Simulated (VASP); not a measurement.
# Ti2Co (Fd-3m) in VASP: single point with r2SCAN

Aim: the single point of Ti2Co with r2SCAN.

Everything below comes from runs of VASP 6.6.1. Logs are shortened: lines on timing, memory, paths and dates and some standing lists are left out, and cuts for length are marked.

**1. The cell of the first run**

The structure is cubic, space group Fd-3m (No. 227). Conventional cell: a = 6.793 Å, b = 6.793 Å, c = 6.793 Å, α = 90.00°, β = 90.00°, γ = 90.00°. Within 3.7 Å of Co (site symmetry -43m) lie 12 Ti at 2.82 Å and 4 Co at 2.94 Å. Within 3.2 Å of Ti (site symmetry -3m) lie 6 Ti at 2.40 Å and 6 Co at 2.82 Å.

**2. Single point, r2SCAN**

Contents of POSCAR:

```
Ti2Co
1.0
    0.0000000000      3.3965590000      3.3965590000
    3.3965590000      0.0000000000      3.3965590000
    3.3965590000      3.3965590000      0.0000000000
Co Ti
2 4
Direct
    0.0000000000      0.0000000000      0.0000000000
    0.2500000000      0.2500000000      0.2500000000
    0.6250000000      0.6250000000      0.6250000000
    0.1250000000      0.6250000000      0.6250000000
    0.6250000000      0.6250000000      0.1250000000
    0.6250000000      0.1250000000      0.6250000000
```

Contents of INCAR.step1:

```
SYSTEM = Ti2Co
PREC = Accurate
ENCUT = 520
ISMEAR = -1
SIGMA = 0.1
LREAL = .FALSE.
LASPH = .TRUE.
NELM = 100
NBANDS = 42
GGA = PE
ALGO = Normal
EDIFF = 1E-4
LWAVE = .TRUE.
LCHARG = .FALSE.
```

Contents of INCAR.step2:

```
SYSTEM = Ti2Co
PREC = Accurate
ENCUT = 520
EDIFF = 1E-7
ISMEAR = -1
SIGMA = 0.1
LREAL = .FALSE.
LASPH = .TRUE.
NELM = 100
ALGO = Normal
ISIF = 2
LWAVE = .FALSE.
LCHARG = .FALSE.
METAGGA = R2SCAN
LMIXTAU = .TRUE.
NBANDS = 42
ISTART = 1
```

Contents of KPOINTS:

```
regular mesh
0
G
  9 9 9
  0 0 0
```

Potentials or basis: VASP PAW PBE potentials, release 64 (Co, Ti_sv).

On the command line:

```console
cat potpaw_PBE.64/Co/POTCAR potpaw_PBE.64/Ti_sv/POTCAR > POTCAR
cp INCAR.step1 INCAR
mpirun -np 1 vasp_std > vasp.out
cp INCAR.step2 INCAR
mpirun -np 1 vasp_std > vasp.out
```

OUTCAR:

```text
SYSTEM = Ti2Co
   PREC = Accurate
   ENCUT = 520
   EDIFF = 1E-7
   ISMEAR = -1
   LREAL = .FALSE.
   LASPH = .TRUE.
   NELM = 100
   ISIF = 2
   METAGGA = R2SCAN
   ISTART = 1

 ion  position               nearest neighbor table
   1  0.000  0.000  0.000-   3 2.82   5 2.82   6 2.82   3 2.82   4 2.82   5 2.82   3 2.82   4 2.82
                             6 2.82   4 2.82   5 2.82   6 2.82   2 2.94   2 2.94   2 2.94   2 2.94
   2  0.250  0.250  0.250-   4 2.82   5 2.82   6 2.82   3 2.82   4 2.82   6 2.82   3 2.82   4 2.82
                             5 2.82   3 2.82   5 2.82   6 2.82   1 2.94   1 2.94   1 2.94   1 2.94
   3  0.625  0.625  0.625-   4 2.40   5 2.40   6 2.40   5 2.40   6 2.40   4 2.40   1 2.82   2 2.82
                             1 2.82   2 2.82   1 2.82   2 2.82
   4  0.125  0.625  0.625-   3 2.40   5 2.40   6 2.40   3 2.40   5 2.40   6 2.40   2 2.82   1 2.82
                             1 2.82   2 2.82   2 2.82   1 2.82
   5  0.625  0.625  0.125-   3 2.40   3 2.40   4 2.40   6 2.40   6 2.40   4 2.40   1 2.82   2 2.82
                             1 2.82   2 2.82   1 2.82   2 2.82
   6  0.625  0.125  0.625-   3 2.40   5 2.40   3 2.40   4 2.40   5 2.40   4 2.40   2 2.82   1 2.82
                             2 2.82   2 2.82   1 2.82   1 2.82

  LATTYP: Found a face centered cubic cell.
 ALAT       =     6.7931180000

  Lattice vectors:

 A1 = (   0.0000000000,   3.3965590000,   3.3965590000)
 A2 = (   3.3965590000,   0.0000000000,   3.3965590000)
 A3 = (   3.3965590000,   3.3965590000,   0.0000000000)

Analysis of symmetry for initial positions (statically):
=====================================================================
 Subroutine PRICEL returns:
 Original cell was already a primitive cell.

 Routine SETGRP: Setting up the symmetry group for a
 face centered cubic supercell.

 Subroutine GETGRP returns: Found 48 space group operations
 (whereof 24 operations were pure point group operations)
 out of a pool of 48 trial point group operations.

The static configuration has the point symmetry T_d .
 The point group associated with its full space group is O_h .

Analysis of symmetry for dynamics (positions and initial velocities):
=====================================================================
 Subroutine PRICEL returns:
 Original cell was already a primitive cell.

 Routine SETGRP: Setting up the symmetry group for a
 face centered cubic supercell.

 Subroutine GETGRP returns: Found 48 space group operations
 (whereof 24 operations were pure point group operations)
[... 107 lines left out ...]
   LSORBIT =      F    spin-orbit coupling
   LASPH  =      T    aspherical Exc in radial PAW
   ENCUT  =  520.0 eV  38.22 Ry    6.18 a.u.   8.93  8.93  8.93*2*pi/ulx,y,z
   NELM   =    100;   NELMIN=  2; NELMDL=  0     # of ELM steps
   EDIFF  = 0.1E-06   stopping-criterion for ELM
   LREAL  =      F    real-space projection
   EDIFFG = 0.1E-05   stopping-criterion for IOM
   NSW    =      0    number of steps for IOM
   IBRION =     -1    ionic relax: 0-MD 1-quasi-New 2-CG
   NFREE  =      0    steps in history (QN), initial steepest desc. (CG)
   ISIF   =      2    stress and relaxation
   ISYM   =      2    0-nonsym 1-usesym 2-fastsym
   POTIM  = 0.5000    time-step for ionic-motion
   TEBEG  =    0.0;   TEEND  =   0.0 temperature during run
   PSTRESS=    0.0 pullay stress
   NELECT =      66.0000    total number of electrons
   NUPDOWN=      -1.0000    fix difference up-down
   EMIN   =  10.00;   EMAX   =-10.00  energy-range for DOS
   EFERMI =   0.00;   METHOD = LEGACY
   ISMEAR =    -1;   SIGMA  =   0.10  broadening in eV -4-tet -1-fermi 0-gaus
   EFERMI_NEDOS =   21; number of points for ismear=-14 and -15
   IALGO  =     38    algorithm
   IMIX   =      4    mixing-type and parameters
     AMIX     =   0.40;   BMIX     =  1.00
     AMIX_MAG =   1.60;   BMIX_MAG =  1.00
  volume/ion in A,a.u.               =      13.06        88.14
  Fermi-wavevector in a.u.,A,eV,Ry     =   1.545991  2.921500 32.519127  2.390088
  Thomas-Fermi vector in A             =   2.651291
   LORBIT       =      0    0 simple, 1 ext, 2 COOP (PROOUT), +10 PAW based schemes
   METAGGA = R2SCAN    functional components
   LHFCALC =     F    Hartree Fock is set to
   AEXX    =    0.0000 exact exchange contribution
   IVDW    =     0    specifies the selected vdW correction
   LEPSILON=     F    determine dielectric tensor
   LRPA    =     F    only Hartree local field effects (RPA)
 non-spin polarized calculation
  energy-cutoff  :      520.00
  volume of cell :       78.37
 maximum number of plane-waves:      2128
   NGX = 17   NGY = 17   NGZ = 17

 number of electron      66.0000031 magnetization

 Free energy of the ion-electron system (eV)
  ---------------------------------------------------
  ext. energy  EPLUGINS =         0.00000000
  ---------------------------------------------------
  free energy    TOTEN  =       -74.36001590 eV

  energy without entropy =      -74.07708210  energy(sigma->0) =      -74.21854900

 E-fermi :   9.8549     XC(G=0): -13.7500

 val. band max:        9.8546672869   @ k =  -0.1111   0.1111   0.0000
 cond. band min:       9.8711566957   @ k =  -0.2222   0.1111   0.0000
 fundamental gap:      0.0164894089
 Fermi energy:         9.8548545069

 k-point     1 :       0.0000    0.0000    0.0000
  band No.  band energies     occupation
      1     -48.8476      2.00000
      2     -48.1757      2.00000
      3     -48.1757      2.00000
      4     -48.1757      2.00000
      5     -25.8529      2.00000
      6     -24.4262      2.00000
[... 1069 lines left out ...]
     41      12.0394      0.00000
     42      12.5737      0.00000

 [... further k-points ...]
[... 5 lines left out ...]
  --------------------------------------------------------------------------------------
  -------------------------------------------------------------------------------------
  Total        7.6230087      7.6230087      7.6230087      0.0000000      0.0000000      0.0000000
  in kB      155.8437952    155.8437952    155.8437952      0.0000000      0.0000000      0.0000000
  external PRESSURE =     155.8437952 kB  Pullay stress =       0.0000000 kB

 VOLUME and BASIS-vectors are now :
 -----------------------------------------------------------------------------
  energy-cutoff  :      520.00
  volume of cell :       78.37
      direct lattice vectors                 reciprocal lattice vectors
     0.000000000  3.396559000  3.396559000    -0.147207806  0.147207806  0.147207806
     3.396559000  0.000000000  3.396559000     0.147207806 -0.147207806  0.147207806
     3.396559000  3.396559000  0.000000000     0.147207806  0.147207806 -0.147207806

 POSITION                                       TOTAL-FORCE (eV/Angst)
 -----------------------------------------------------------------------------------
      0.00000      0.00000      0.00000        -0.000000     -0.000000     -0.000000
      1.69828      1.69828      1.69828         0.000000      0.000000      0.000000
      4.24570      4.24570      4.24570        -0.000000      0.000000     -0.000000
      4.24570      2.54742      2.54742        -0.000000      0.000000     -0.000000
      2.54742      2.54742      4.24570        -0.000000      0.000000     -0.000000
      2.54742      4.24570      2.54742        -0.000000      0.000000     -0.000000
 -----------------------------------------------------------------------------------
    total drift:                                0.000000      0.000000      0.000000

  FREE ENERGIE OF THE ION-ELECTRON SYSTEM (eV)
  ---------------------------------------------------
  free  energy   TOTEN  =       -74.3600159001 eV

  energy  without entropy=      -74.0770821027  energy(sigma->0) =      -74.21854900
```

Wall time 11 min (1 thread of AMD EPYC 7R13 (Zen 3), shared host); peak memory 0.24 GiB.

What came out:

```yaml
Free_energy: -74.3600 eV
Pressure: 15.6 GPa
Band_gap_on_the_k_mesh: zero (bands 33 and 34 overlap by 0.37 eV)
```

Caveat: the cell stands under pressure; the PAW data sets were made with another functional, which shifts forces and pressure a little; the run has no spin polarisation. Spin polarisation is off, so any magnetic state and its effect on volume and gap are missing.
